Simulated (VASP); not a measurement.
# HfO2 (Fm-3m) in VASP: single point with PBE

Aim: the single point of HfO2 with PBE.

Everything below comes from runs of VASP 6.6.1. Logs are shortened: lines on timing, memory, paths and dates and some standing lists are left out, and cuts for length are marked.

### 1 The cell of the first run

Symmetry: Fm-3m, No. 225, cubic system. The conventional cell has a = 5.098 Å, b = 5.098 Å, c = 5.098 Å, α = 90.00°, β = 90.00°, γ = 90.00°. Within 2.9 Å of Hf (site symmetry m-3m) lie 8 O at 2.21 Å. Within 2.9 Å of O (site symmetry -43m) lie 4 Hf at 2.21 Å and 6 O at 2.55 Å.

### 2 Single point, PBE

INCAR

```
SYSTEM = HfO2
PREC = Accurate
ENCUT = 600
EDIFF = 1E-6
ISMEAR = 0
SIGMA = 0.02
LREAL = .False.
LASPH = .True.
NELM = 120
ALGO = Normal
ISIF = 2
LWAVE = .False.
LCHARG = .False.
GGA = PE
NBANDS = 18
GGA_COMPAT = .False.
```

KPOINTS

```
regular mesh
0
Gamma
  8 8 8
  0 0 0
```

POSCAR

```
HfO2
1.0
    0.0000000000      2.5490413288      2.5490413288
    2.5490413288      0.0000000000      2.5490413288
    2.5490413288      2.5490413288      0.0000000000
Hf O
1 2
Direct
    0.0000000000      0.0000000000      0.0000000000
    0.2500000000      0.2500000000      0.2500000000
    0.7500000000      0.7500000000      0.7500000000
```

Potentials or basis: VASP PAW PBE potentials, release 64 (Hf_pv, O).

Run with:

```
$ cat potpaw_PBE.64/Hf_pv/POTCAR potpaw_PBE.64/O/POTCAR > POTCAR
$ mpirun -np 1 vasp_std > vasp.out
```

OUTCAR:

```text
SYSTEM = HfO2
   PREC = Accurate
   ENCUT = 600
   EDIFF = 1E-6
   ISMEAR = 0
   LREAL = .False.
   LASPH = .True.
   NELM = 120
   ISIF = 2
   GGA = PE

 ion  position               nearest neighbor table
   1  0.000  0.000  0.000-   2 2.21   3 2.21   3 2.21   3 2.21   3 2.21   2 2.21   2 2.21   2 2.21

   2  0.250  0.250  0.250-   1 2.21   1 2.21   1 2.21   1 2.21
   3  0.750  0.750  0.750-   1 2.21   1 2.21   1 2.21   1 2.21

  LATTYP: Found a face centered cubic cell.
 ALAT       =     5.0980826576

  Lattice vectors:

 A1 = (   0.0000000000,   2.5490413288,   2.5490413288)
 A2 = (   2.5490413288,   0.0000000000,   2.5490413288)
 A3 = (   2.5490413288,   2.5490413288,   0.0000000000)

Analysis of symmetry for initial positions (statically):
=====================================================================
 Subroutine PRICEL returns:
 Original cell was already a primitive cell.

 Routine SETGRP: Setting up the symmetry group for a
 face centered cubic supercell.

 Subroutine GETGRP returns: Found 48 space group operations
 (whereof 48 operations were pure point group operations)
 out of a pool of 48 trial point group operations.

The static configuration has the point symmetry O_h .

Analysis of symmetry for dynamics (positions and initial velocities):
=====================================================================
 Subroutine PRICEL returns:
 Original cell was already a primitive cell.

 Routine SETGRP: Setting up the symmetry group for a
 face centered cubic supercell.

 Subroutine GETGRP returns: Found 48 space group operations
 (whereof 48 operations were pure point group operations)
 out of a pool of 48 trial point group operations.

The dynamic configuration has the point symmetry O_h .

 Subroutine INISYM returns: Found 48 space group operations
 (whereof 48 operations are pure point group operations),
 and found     1 'primitive' translations

----------------------------------------------------------------------------------------

                                     Primitive cell

  volume of cell :      33.1254

  direct lattice vectors                    reciprocal lattice vectors
     0.000000000  2.549041329  2.549041329    -0.196152175  0.196152175  0.196152175
     2.549041329  0.000000000  2.549041329     0.196152175 -0.196152175  0.196152175
     2.549041329  2.549041329  0.000000000     0.196152175  0.196152175 -0.196152175

  length of vectors
     3.604888818  3.604888818  3.604888818     0.339745533  0.339745533  0.339745533

  position of ions in fractional coordinates (direct lattice)
     0.000000000  0.000000000  0.000000000
     0.250000000  0.250000000  0.250000000
     0.750000000  0.750000000  0.750000000

  ion indices of the primitive-cell ions
   primitive index   ion index
                 1           1
                 2           2
                 3           3

----------------------------------------------------------------------------------------

 KPOINTS: regular mesh

Automatic generation of k-mesh.
 Grid dimensions read from file:
 generate k-points for:    8    8    8

 Generating k-lattice:

  Cartesian coordinates                     Fractional coordinates (reciprocal lattice)
    -0.024519022  0.024519022  0.024519022     0.125000000  0.000000000  0.000000000
     0.024519022 -0.024519022  0.024519022     0.000000000  0.125000000  0.000000000
     0.024519022  0.024519022 -0.024519022     0.000000000  0.000000000  0.125000000

  Length of vectors
     0.042468192  0.042468192  0.042468192

  Shift w.r.t. Gamma in fractional coordinates (k-lattice)
     0.000000000  0.000000000  0.000000000

 Subroutine IBZKPT returns following result:
 ===========================================

 Found     29 irreducible k-points:

 Following reciprocal coordinates:
            Coordinates               Weight
  0.000000  0.000000  0.000000      1.000000
  0.125000  0.000000  0.000000      8.000000
  0.250000  0.000000  0.000000      8.000000
  0.375000  0.000000  0.000000      8.000000
  0.500000  0.000000  0.000000      4.000000
  0.125000  0.125000  0.000000      6.000000
[... 16 lines left out ...]
  0.500000  0.250000  0.125000     48.000000
 -0.375000  0.250000  0.125000     24.000000
 [... further k-points ...]
   k-points           NKPTS =     29   k-points in BZ     NKDIM =     29   number of bands    NBANDS=     18
   number of dos      NEDOS =    301   number of ions     NIONS =      3
   total plane-waves  NPLWV =  27000
   dimension x,y,z NGX =    30 NGY =   30 NGZ =   30
   dimension x,y,z NGXF=    60 NGYF=   60 NGZF=   60
   ions per type =               1   2
   NGX,Y,Z   is equivalent  to a cutoff of  13.84, 13.84, 13.84 a.u.
   NGXF,Y,Z  is equivalent  to a cutoff of  27.67, 27.67, 27.67 a.u.
 SYSTEM =  HfO2
   PREC   = accura    normal or accurate (medium, high low for compatibility)
   ISTART =      0    job   : 0-new  1-cont  2-samecut
   ICHARG =      2    charge: 1-file 2-atom 10-const
   ISPIN  =      1    spin polarized calculation?
   LNONCOLLINEAR =      F non collinear calculations
   LSORBIT =      F    spin-orbit coupling
   LASPH  =      T    aspherical Exc in radial PAW
   ENCUT  =  600.0 eV  44.10 Ry    6.64 a.u.   7.20  7.20  7.20*2*pi/ulx,y,z
   NELM   =    120;   NELMIN=  2; NELMDL= -5     # of ELM steps
   EDIFF  = 0.1E-05   stopping-criterion for ELM
   LREAL  =      F    real-space projection
   EDIFFG = 0.1E-04   stopping-criterion for IOM
   NSW    =      0    number of steps for IOM
   IBRION =     -1    ionic relax: 0-MD 1-quasi-New 2-CG
   NFREE  =      0    steps in history (QN), initial steepest desc. (CG)
   ISIF   =      2    stress and relaxation
   ISYM   =      2    0-nonsym 1-usesym 2-fastsym
   POTIM  = 0.5000    time-step for ionic-motion
   TEBEG  =    0.0;   TEEND  =   0.0 temperature during run
   PSTRESS=    0.0 pullay stress
   NELECT =      22.0000    total number of electrons
   NUPDOWN=      -1.0000    fix difference up-down
   EMIN   =  10.00;   EMAX   =-10.00  energy-range for DOS
   EFERMI =   0.00;   METHOD = LEGACY
   ISMEAR =     0;   SIGMA  =   0.02  broadening in eV -4-tet -1-fermi 0-gaus
   EFERMI_NEDOS =   21; number of points for ismear=-14 and -15
   IALGO  =     38    algorithm
   IMIX   =      4    mixing-type and parameters
     AMIX     =   0.40;   BMIX     =  1.00
     AMIX_MAG =   1.60;   BMIX_MAG =  1.00
  volume/ion in A,a.u.               =      11.04        74.51
  Fermi-wavevector in a.u.,A,eV,Ry     =   1.428331  2.699154 27.757645  2.040129
  Thomas-Fermi vector in A             =   2.548404
   LORBIT       =      0    0 simple, 1 ext, 2 COOP (PROOUT), +10 PAW based schemes
   GGA     = PE    functional components
   LHFCALC =     F    Hartree Fock is set to
   AEXX    =    0.0000 exact exchange contribution
   IVDW    =     0    specifies the selected vdW correction
   LEPSILON=     F    determine dielectric tensor
   LRPA    =     F    only Hartree local field effects (RPA)
 non-spin polarized calculation
 Gauss-broadening in eV      SIGMA  =   0.02
  energy-cutoff  :      600.00
  volume of cell :       33.13
 maximum number of plane-waves:      1124
 NGX is ok and might be reduce to    30
   NGX = 15   NGY = 15   NGZ = 15

 number of electron      21.9999994 magnetization

 Free energy of the ion-electron system (eV)
  ---------------------------------------------------
  ext. energy  EPLUGINS =         0.00000000
  ---------------------------------------------------
  free energy    TOTEN  =       -30.24856513 eV

  energy without entropy =      -30.24856513  energy(sigma->0) =      -30.24856513

 E-fermi :   4.2494     XC(G=0): -11.7499

 val. band max:        4.1360327165   @ k =   0.5000   0.5000   0.0000
 cond. band min:       7.8940231747   @ k =   0.5000   0.5000   0.0000
 fundamental gap:      3.7579904582
 Fermi energy:         4.2494075903

 k-point     1 :       0.0000    0.0000    0.0000
  band No.  band energies     occupation
      1     -25.6270      2.00000
      2     -25.6270      2.00000
      3     -25.6270      2.00000
      4     -14.4923      2.00000
      5     -11.5429      2.00000
      6      -1.1050      2.00000
[... 10 lines left out ...]
     17      14.3502      0.00000
     18      17.5303      0.00000

 k-point     2 :       0.1250    0.0000    0.0000
  band No.  band energies     occupation
      1     -25.6891      2.00000
      2     -25.6338      2.00000
      3     -25.6338      2.00000
      4     -14.2929      2.00000
      5     -11.7055      2.00000
      6      -0.9577      2.00000
[... 10 lines left out ...]
     17      14.0953      0.00000
     18      17.4933      0.00000

 k-point     3 :       0.2500    0.0000    0.0000
  band No.  band energies     occupation
      1     -25.8335      2.00000
      2     -25.6502      2.00000
      3     -25.6502      2.00000
      4     -13.8176      2.00000
      5     -12.0381      2.00000
      6      -0.5925      2.00000
[... 10 lines left out ...]
     17      13.6341      0.00000
     18      16.6334      0.00000

 k-point     4 :       0.3750    0.0000    0.0000
  band No.  band energies     occupation
      1     -25.9711      2.00000
      2     -25.6665      2.00000
      3     -25.6665      2.00000
      4     -13.4006      2.00000
      5     -12.2417      2.00000
      6      -0.2271      2.00000
[... 375 lines left out ...]
      4     -13.4125      2.00000
      5     -12.2844      2.00000
      6      -0.6008      2.00000
[... 10 lines left out ...]
     17      13.8310      0.00000
     18      17.1646      0.00000

 k-point    23 :       0.5000    0.2500    0.1250
  band No.  band energies     occupation
      1     -25.9450      2.00000
      2     -25.7672      2.00000
      3     -25.6896      2.00000
      4     -13.0358      2.00000
      5     -12.4423      2.00000
      6      -0.6048      2.00000
[... 10 lines left out ...]
     17      14.7733      0.00000
     18      16.9908      0.00000

 k-point    24 :      -0.3750    0.2500    0.1250
  band No.  band energies     occupation
      1     -25.9715      2.00000
      2     -25.7875      2.00000
      3     -25.6988      2.00000
      4     -12.9459      2.00000
      5     -12.4259      2.00000
      6      -0.6088      2.00000
[... 10 lines left out ...]
     17      15.0215      0.00000
     18      16.9619      0.00000

 [... further k-points ...]

------------------------ aborting loop because EDIFF is reached ----------------------------------------

  FORCE on cell =-STRESS in cart. coord.  units (eV):
  Direction    XX          YY          ZZ          XY          YZ          ZX
  --------------------------------------------------------------------------------------
  -------------------------------------------------------------------------------------
  Total       -0.8133451     -0.8133451     -0.8133451      0.0000000      0.0000000     -0.0000000
  in kB      -39.3391334    -39.3391334    -39.3391334      0.0000000      0.0000000     -0.0000000
  external PRESSURE =     -39.3391334 kB  Pullay stress =       0.0000000 kB

 VOLUME and BASIS-vectors are now :
 -----------------------------------------------------------------------------
  energy-cutoff  :      600.00
  volume of cell :       33.13
      direct lattice vectors                 reciprocal lattice vectors
     0.000000000  2.549041329  2.549041329    -0.196152175  0.196152175  0.196152175
     2.549041329  0.000000000  2.549041329     0.196152175 -0.196152175  0.196152175
     2.549041329  2.549041329  0.000000000     0.196152175  0.196152175 -0.196152175

 POSITION                                       TOTAL-FORCE (eV/Angst)
 -----------------------------------------------------------------------------------
      0.00000      0.00000      0.00000        -0.000000     -0.000000     -0.000000
      1.27452      1.27452      1.27452        -0.000000     -0.000000      0.000000
      3.82356      3.82356      3.82356         0.000000      0.000000     -0.000000
 -----------------------------------------------------------------------------------
    total drift:                                0.000000     -0.000000      0.000000

  FREE ENERGIE OF THE ION-ELECTRON SYSTEM (eV)
  ---------------------------------------------------
  free  energy   TOTEN  =       -30.2485651329 eV

  energy  without entropy=      -30.2485651329  energy(sigma->0) =      -30.24856513
```

It took 36 s on 1 thread of Intel Xeon 8259CL, shared host; peak memory 0.18 GiB.

What came out:

```
Free energy            : -30.2486 eV
Pressure               : -3.9 GPa
Band gap on the k mesh : 3.76 eV
```

Caveat: the cell stands under tension; spin-orbit coupling is left out, which moves the levels of the heavy elements. A k mesh can miss the band edges.
